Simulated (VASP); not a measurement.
Here is a VASP 6.6.1 calculation.

The input INCAR:

```
PREC = Accurate
ENCUT = 600
EDIFF = 1E-6
ISMEAR = 1
SIGMA = 0.02
LREAL = F
LASPH = T
NELM = 100
ALGO = Normal
ISIF = 3
LWAVE = F
LCHARG = F
GGA = PS
IBRION = 2
NSW = 100
EDIFFG = -0.005
```

File KPOINTS:

```
Automatic mesh
0
Gamma
  8 8 4
```

File POSCAR:

```
F
1.0
    3.3275219471     -1.8465698535      0.0000000000
    3.3275219471      1.8465698535      0.0000000000
    0.0000000000      0.0000000000      6.6182859128
F
4
Direct
    0.9120695330      0.0879304670      0.0938635812
    0.5879304670      0.4120695330      0.5938635812
    0.4120695330      0.5879304670      0.4061364188
    0.0879304670      0.9120695330      0.9061364188
```

Potentials or basis: VASP PAW PBE potentials, release 64 (F).

The run is started by

```console
$ cat potpaw_PBE.64/F/POTCAR > POTCAR
$ mpirun -np 1 vasp_std > vasp.out
```

Question: Estimate the space group after relaxing (to 0.1 Å).

Answer: Cmce (No. 64).

Question: Estimate the band gap on the k mesh.

Answer: 2.83 eV.

Step by step:
```tsv
step	energy change (eV)	largest force (eV/Å)	pressure (GPa)	volume (Å³)
1	0.0000	0.4142	0.34	81.33
4	-0.0043	0.0168	-0.41	81.44
7	-0.0177	0.0432	-0.34	76.55
10	-0.0342	0.2538	0.49	67.34
13	-0.0360	0.1698	0.48	65.21
16	-0.0368	0.0414	0.20	64.50
19	-0.0383	0.0795	-0.22	65.97
22	-0.0392	0.0408	-0.03	66.59
25	-0.0399	0.0160	-0.24	67.46
28	-0.0402	0.2747	0.39	66.94
31	-0.0409	0.1412	0.09	67.14
34	-0.0427	0.1137	0.00	66.78
37	-0.0447	0.0582	-0.15	65.80
40	-0.0451	0.0370	-0.37	65.74
43	-0.0465	0.0092	-0.12	64.66
46	-0.0470	0.0443	-0.03	64.51
49	-0.0474	0.1458	0.24	63.73
52	-0.0476	0.1386	0.23	63.62
55	-0.0488	0.0765	0.12	62.70
58	-0.0493	0.0094	-0.01	61.57
61	-0.0493	0.0098	0.00	61.52
64	-0.0495	0.0355	0.13	61.08
67	-0.0495	0.0150	0.07	61.03
70	-0.0495	0.0037	0.05	60.99
73	-0.0495	0.0034	0.05	61.04
76	-0.0495	0.0116	0.01	61.20
79	-0.0495	0.0076	0.03	61.31
81	-0.0495	0.0047	0.01	61.28
```

Caveat: the volume moved by over 15 % at a fixed basis, so the end points are rough; this functional lacks dispersion, which holds the molecules together, so the pressure and a relaxed volume are unreliable; the PAW data sets were made with another functional, which shifts forces and pressure a little. A k mesh can miss the band edges.

The PBEsol cell relaxation behind this (4 atoms in its input) took 57 min (wall time) on one MPI rank of virtual AMD Turin. The host was shared with other jobs.
